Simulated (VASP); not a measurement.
# NaFe2P2 (P-3m1) in VASP: a series of runs, part 2 of 2

VASP 6.6.1. Earlier steps stand in the parts before.

**3. Single point, r2SCAN**

File POSCAR:

```
NaFe2P2
1.0
    1.8082121442      3.1319153047      0.0000000000
   -1.8082121442      3.1319153047      0.0000000000
    0.0000000000      0.0000000000      6.9108077603
Fe P Na
2 2 1
Direct
    0.3333333333      0.3333333333      0.6169865380
    0.6666666667      0.6666666667      0.3830134620
    0.3333333333      0.3333333333      0.3011331327
    0.6666666667      0.6666666667      0.6988668673
    0.0000000000      0.0000000000      0.0000000000
```

File INCAR.step1:

```
SYSTEM = NaFe2P2
ALGO = Normal
EDIFF = 1E-4
ENCUT = 520
GGA = PE
ISMEAR = -1
LASPH = .TRUE.
LCHARG = .FALSE.
LREAL = .FALSE.
LWAVE = .TRUE.
NBANDS = 24
NELM = 60
PREC = Accurate
SIGMA = 0.1472
```

File INCAR.step2:

```
SYSTEM = NaFe2P2
ALGO = Normal
EDIFF = 1E-6
ENCUT = 520
ISIF = 2
ISMEAR = -1
ISTART = 1
LASPH = .TRUE.
LCHARG = .FALSE.
LMIXTAU = .TRUE.
LREAL = .FALSE.
LWAVE = .FALSE.
METAGGA = R2SCAN
NBANDS = 24
NELM = 60
PREC = Accurate
SIGMA = 0.1472
```

File KPOINTS:

```
k-points
0
G
  5 5 3
  0 0 0
```

Potentials or basis: VASP PAW PBE potentials, release 64 (Fe, P, Na_pv).

The run is started by

```
$ cat potpaw_PBE.64/Fe/POTCAR potpaw_PBE.64/P/POTCAR potpaw_PBE.64/Na_pv/POTCAR > POTCAR
$ cp INCAR.step1 INCAR
$ mpirun -np 1 vasp_std > vasp.out
$ cp INCAR.step2 INCAR
$ mpirun -np 1 vasp_std > vasp.out
```

OUTCAR:

```text
SYSTEM = NaFe2P2
   EDIFF = 1E-6
   ENCUT = 520
   ISIF = 2
   ISMEAR = -1
   ISTART = 1
   LASPH = .TRUE.
   LREAL = .FALSE.
   METAGGA = R2SCAN
   NELM = 60
   PREC = Accurate

 ion  position               nearest neighbor table
   1  0.333  0.333  0.617-   4 2.16   4 2.16   4 2.16   3 2.18   2 2.64   2 2.64   2 2.64
   2  0.667  0.667  0.383-   3 2.16   3 2.16   3 2.16   4 2.18   1 2.64   1 2.64   1 2.64
   3  0.333  0.333  0.301-   2 2.16   2 2.16   2 2.16   1 2.18
   4  0.667  0.667  0.699-   1 2.16   1 2.16   1 2.16   2 2.18
   5  0.000  0.000  0.000-

  LATTYP: Found a hexagonal cell.
 ALAT       =     3.6164242885
 C/A-ratio  =     1.9109504884

  Lattice vectors:

 A1 = (   1.8082121442,  -3.1319153047,   0.0000000000)
 A2 = (   1.8082121442,   3.1319153047,   0.0000000000)
 A3 = (   0.0000000000,   0.0000000000,   6.9108077603)

Analysis of symmetry for initial positions (statically):
=====================================================================
 Subroutine PRICEL returns:
 Original cell was already a primitive cell.

 Routine SETGRP: Setting up the symmetry group for a
 hexagonal supercell.

 Subroutine GETGRP returns: Found 12 space group operations
 (whereof 12 operations were pure point group operations)
 out of a pool of 24 trial point group operations.

The static configuration has the point symmetry D_3d.

Analysis of symmetry for dynamics (positions and initial velocities):
=====================================================================
 Subroutine PRICEL returns:
 Original cell was already a primitive cell.

 Routine SETGRP: Setting up the symmetry group for a
 hexagonal supercell.

 Subroutine GETGRP returns: Found 12 space group operations
 (whereof 12 operations were pure point group operations)
 out of a pool of 24 trial point group operations.

The dynamic configuration has the point symmetry D_3d.

 Subroutine INISYM returns: Found 12 space group operations
 (whereof 12 operations are pure point group operations),
 and found     1 'primitive' translations

----------------------------------------------------------------------------------------

                                     Primitive cell

  volume of cell :      78.2741

  direct lattice vectors                    reciprocal lattice vectors
     1.808212144  3.131915305  0.000000000     0.276516227  0.159646718  0.000000000
    -1.808212144  3.131915305  0.000000000    -0.276516227  0.159646718  0.000000000
     0.000000000  0.000000000  6.910807760     0.000000000  0.000000000  0.144700885

  length of vectors
     3.616424288  3.616424288  6.910807760     0.319293436  0.319293436  0.144700885

  position of ions in fractional coordinates (direct lattice)
     0.333333333  0.333333333  0.616986538
     0.666666667  0.666666667  0.383013462
     0.333333333  0.333333333  0.301133133
     0.666666667  0.666666667  0.698866867
     0.000000000  0.000000000  0.000000000

  ion indices of the primitive-cell ions
   primitive index   ion index
                 1           1
                 2           2
                 3           3
                 4           4
                 5           5

[... 24 lines left out ...]
 Found     12 irreducible k-points:

 Following reciprocal coordinates:
            Coordinates               Weight
  0.000000  0.000000  0.000000      1.000000
  0.200000  0.000000  0.000000      6.000000
  0.400000  0.000000  0.000000      6.000000
  0.400000  0.200000  0.000000      6.000000
 -0.400000  0.200000  0.000000      6.000000
  0.000000  0.000000  0.333333      2.000000
  0.200000  0.000000  0.333333      6.000000
  0.200000  0.200000  0.333333      6.000000
  0.400000  0.000000  0.333333      6.000000
  0.400000  0.400000  0.333333      6.000000
  0.400000  0.200000  0.333333     12.000000
 -0.400000  0.200000  0.333333     12.000000
   k-points           NKPTS =     12   k-points in BZ     NKDIM =     12   number of bands    NBANDS=     24
   number of dos      NEDOS =    301   number of ions     NIONS =      5
   total plane-waves  NPLWV =  42336
   dimension x,y,z NGX =    28 NGY =   28 NGZ =   54
   dimension x,y,z NGXF=    56 NGYF=   56 NGZF=  108
   ions per type =               2   2   1
   NGX,Y,Z   is equivalent  to a cutoff of  12.87, 12.87, 12.99 a.u.
   NGXF,Y,Z  is equivalent  to a cutoff of  25.74, 25.74, 25.98 a.u.
 SYSTEM =  NaFe2P2
   PREC   = accura    normal or accurate (medium, high low for compatibility)
   ISTART =      1    job   : 0-new  1-cont  2-samecut
   ICHARG =      0    charge: 1-file 2-atom 10-const
   ISPIN  =      1    spin polarized calculation?
   LNONCOLLINEAR =      F non collinear calculations
   LSORBIT =      F    spin-orbit coupling
   LASPH  =      T    aspherical Exc in radial PAW
   ENCUT  =  520.0 eV  38.22 Ry    6.18 a.u.   6.72  6.72 12.85*2*pi/ulx,y,z
   NELM   =     60;   NELMIN=  2; NELMDL=  0     # of ELM steps
   EDIFF  = 0.1E-05   stopping-criterion for ELM
   LREAL  =      F    real-space projection
   EDIFFG = 0.1E-04   stopping-criterion for IOM
   NSW    =      0    number of steps for IOM
   IBRION =     -1    ionic relax: 0-MD 1-quasi-New 2-CG
   NFREE  =      0    steps in history (QN), initial steepest desc. (CG)
   ISIF   =      2    stress and relaxation
   ISYM   =      2    0-nonsym 1-usesym 2-fastsym
   POTIM  = 0.5000    time-step for ionic-motion
   TEBEG  =    0.0;   TEEND  =   0.0 temperature during run
   PSTRESS=    0.0 pullay stress
   NELECT =      33.0000    total number of electrons
   NUPDOWN=      -1.0000    fix difference up-down
   EMIN   =  10.00;   EMAX   =-10.00  energy-range for DOS
   EFERMI =   0.00;   METHOD = LEGACY
   ISMEAR =    -1;   SIGMA  =   0.15  broadening in eV -4-tet -1-fermi 0-gaus
   EFERMI_NEDOS =   21; number of points for ismear=-14 and -15
   IALGO  =     38    algorithm
   IMIX   =      4    mixing-type and parameters
     AMIX     =   0.40;   BMIX     =  1.00
     AMIX_MAG =   1.60;   BMIX_MAG =  1.00
  volume/ion in A,a.u.               =      15.65       105.64
  Fermi-wavevector in a.u.,A,eV,Ry     =   1.227553  2.319738 20.502417  1.506885
  Thomas-Fermi vector in A             =   2.362512
   LORBIT       =      0    0 simple, 1 ext, 2 COOP (PROOUT), +10 PAW based schemes
   METAGGA = R2SCAN    functional components
   LHFCALC =     F    Hartree Fock is set to
   AEXX    =    0.0000 exact exchange contribution
   IVDW    =     0    specifies the selected vdW correction
   LEPSILON=     F    determine dielectric tensor
   LRPA    =     F    only Hartree local field effects (RPA)
 non-spin polarized calculation
  energy-cutoff  :      520.00
  volume of cell :       78.27
 maximum number of plane-waves:      2125
   NGX = 13   NGY = 13   NGZ = 25

 number of electron      33.0000004 magnetization

 Free energy of the ion-electron system (eV)
  ---------------------------------------------------
  ext. energy  EPLUGINS =         0.00000000
  ---------------------------------------------------
  free energy    TOTEN  =       -51.70380111 eV

  energy without entropy =      -51.43773448  energy(sigma->0) =      -51.57076779

 E-fermi :   4.8944     XC(G=0): -11.0670

 val. band max:        4.7407890838   @ k =   0.4000   0.4000   0.3333
 cond. band min:       4.9019855509   @ k =   0.4000   0.2000   0.0000
 fundamental gap:      0.1611964671
 Fermi energy:         4.8943733310

 k-point     1 :       0.0000    0.0000    0.0000
  band No.  band energies     occupation
      1     -20.0064      2.00000
      2     -20.0061      2.00000
      3     -19.9904      2.00000
      4      -8.0666      2.00000
      5      -6.5272      2.00000
      6      -0.3265      2.00000
[... 313 lines left out ...]
     23      10.8786      0.00000
     24      11.7914      0.00000

------------------------ aborting loop because EDIFF is reached ----------------------------------------

  FORCE on cell =-STRESS in cart. coord.  units (eV):
  Direction    XX          YY          ZZ          XY          YZ          ZX
  --------------------------------------------------------------------------------------
  -------------------------------------------------------------------------------------
  Total        0.0370455      0.0370455      0.0372769      0.0000000     -0.0000000      0.0000000
  in kB        0.7582769      0.7582769      0.7630132      0.0000000     -0.0000000      0.0000000
  external PRESSURE =       0.7598556 kB  Pullay stress =       0.0000000 kB

 VOLUME and BASIS-vectors are now :
 -----------------------------------------------------------------------------
  energy-cutoff  :      520.00
  volume of cell :       78.27
      direct lattice vectors                 reciprocal lattice vectors
     1.808212144  3.131915305  0.000000000     0.276516227  0.159646718  0.000000000
    -1.808212144  3.131915305  0.000000000    -0.276516227  0.159646718  0.000000000
     0.000000000  0.000000000  6.910807760     0.000000000  0.000000000  0.144700885

 POSITION                                       TOTAL-FORCE (eV/Angst)
 -----------------------------------------------------------------------------------
      0.00000      2.08794      4.26388         0.000000     -0.000000      0.031877
      0.00000      4.17589      2.64693        -0.000000      0.000000     -0.031877
      0.00000      2.08794      2.08107        -0.000000     -0.000000     -0.026023
      0.00000      4.17589      4.82973        -0.000000      0.000000      0.026023
      0.00000      0.00000      0.00000        -0.000000      0.000000      0.000000
 -----------------------------------------------------------------------------------
    total drift:                               -0.000000     -0.000000     -0.000000

  FREE ENERGIE OF THE ION-ELECTRON SYSTEM (eV)
  ---------------------------------------------------
  free  energy   TOTEN  =       -51.7038011083 eV

  energy  without entropy=      -51.4377344768  energy(sigma->0) =      -51.57076779
```

It took 2.8 min on 1 thread of Oxide Virtual Turin-like, shared host; peak memory 0.18 GiB.

Results:

| Quantity | Value |
| --- | --- |
| Free energy | -51.7038 eV |
| Pressure | 0.1 GPa |
| Largest force | 0.032 eV/Å |
| Band gap on the k mesh | zero (an odd number of electrons rules out a gap without spin polarisation) |

Forces on the atoms (eV/Å):
```
Fe   0.000  0.000  0.032
Fe   0.000  0.000 -0.032
P    0.000  0.000 -0.026
P    0.000  0.000  0.026
Na   0.000  0.000  0.000
```

Caveat: the k points lie up to 0.40 Å⁻¹ apart, too coarse for converged energies and pressures of a metal; the PAW data sets were made with another functional, which shifts forces and pressure a little; the run has no spin polarisation. Spin polarisation is off, so any magnetic state and its effect on volume and gap are missing.

**4. Single point, r2SCAN+U**

This run uses another cell than the first one, of 15.92 Å³/atom.

File POSCAR:

```
NaFe2P2
1.0
    1.8221929810      3.1561308242      0.0000000000
   -1.8221929810      3.1561308242      0.0000000000
    0.0000000000      0.0000000000      6.9205626128
Fe P Na
2 2 1
Direct
    0.3333333333      0.3333333333      0.6204629485
    0.6666666667      0.6666666667      0.3795370515
    0.3333333333      0.3333333333      0.2939336116
    0.6666666667      0.6666666667      0.7060663884
    0.0000000000      0.0000000000      0.0000000000
```

File INCAR.step1:

```
SYSTEM = NaFe2P2
  PREC = Accurate
  ENCUT = 520
  ISMEAR = -1
  SIGMA = 0.1472
  LREAL = .FALSE.
  LASPH = .TRUE.
  NELM = 150
  LMAXMIX = 4
  LDAU = .TRUE.
  LDAUTYPE = 2
  LDAUL = 2 -1 -1
  LDAUU = 4 0 0
  LDAUJ = 0 0 0
  NBANDS = 24
  GGA = PE
  ALGO = Normal
  EDIFF = 1E-4
  LWAVE = .TRUE.
  LCHARG = .FALSE.
```

File INCAR.step2:

```
SYSTEM = NaFe2P2
  PREC = Accurate
  ENCUT = 520
  EDIFF = 1E-6
  ISMEAR = -1
  SIGMA = 0.1472
  LREAL = .FALSE.
  LASPH = .TRUE.
  NELM = 150
  ALGO = Normal
  ISIF = 2
  LWAVE = .FALSE.
  LCHARG = .FALSE.
  LMAXMIX = 4
  LDAU = .TRUE.
  LDAUTYPE = 2
  LDAUL = 2 -1 -1
  LDAUU = 4 0 0
  LDAUJ = 0 0 0
  LDAUPRINT = 1
  METAGGA = R2SCAN
  LMIXTAU = .TRUE.
  NBANDS = 24
  ISTART = 1
```

File KPOINTS:

```
Automatic mesh
0
G
  5 5 3
  0 0 0
```

The run is started by

```
$ cat potpaw_PBE.64/Fe/POTCAR potpaw_PBE.64/P/POTCAR potpaw_PBE.64/Na_pv/POTCAR > POTCAR
$ cp INCAR.step1 INCAR
$ mpirun -np 1 vasp_std > vasp.out
$ cp INCAR.step2 INCAR
$ mpirun -np 1 vasp_std > vasp.out
```

Wall time 5.9 min (1 thread of Oxide Virtual Turin-like, shared host); peak memory 0.18 GiB.

The run converged. Its results:

```
Free energy            : -42.9169 eV
Pressure               : -1.6 GPa
Largest force          : 0.290 eV/Å
Band gap on the k mesh : zero (an odd number of electrons rules out a gap without spin polarisation)
```

Forces in eV/Å, atoms in the order of the input:
```
Fe   0.000  0.000 -0.106
Fe   0.000  0.000  0.106
P    0.000  0.000  0.290
P    0.000  0.000 -0.290
Na   0.000  0.000  0.000
```

Stress tensor (GPa, compression positive):
```
-1.31  0.00  0.00
 0.00 -1.31  0.00
 0.00  0.00 -2.16
```

Levels at points of the mesh, in eV from the Fermi level:
```csv
k point,band 13,band 14,band 15,band 16,band 17,band 18,band 19,band 20
"(0.00, 0.00, 0.00)",-1.27,-1.27,-1.00,-1.00,3.17,3.32,3.32,4.06
```

Eigenvalues of the final occupation matrices:
```
    site  spin  trace               eigenvalues
site 1 d     1   3.31  0.45 0.45 0.77 0.82 0.82
site 1 d     2   3.31  0.45 0.45 0.77 0.82 0.82
site 2 d     1   3.31  0.45 0.45 0.77 0.82 0.82
site 2 d     2   3.31  0.45 0.45 0.77 0.82 0.82
```

Caveat: the k points lie up to 0.40 Å⁻¹ apart, too coarse for converged energies and pressures of a metal; the PAW data sets were made with another functional, which shifts forces and pressure a little; the run has no spin polarisation; U without spin polarisation on a metal has little footing; the U is typed as a test and isn't derived for this compound. Spin polarisation is off, so any magnetic state and its effect on volume and gap are missing.

The gap in the log of VASP goes by the Fermi energy; the results here count the filled bands.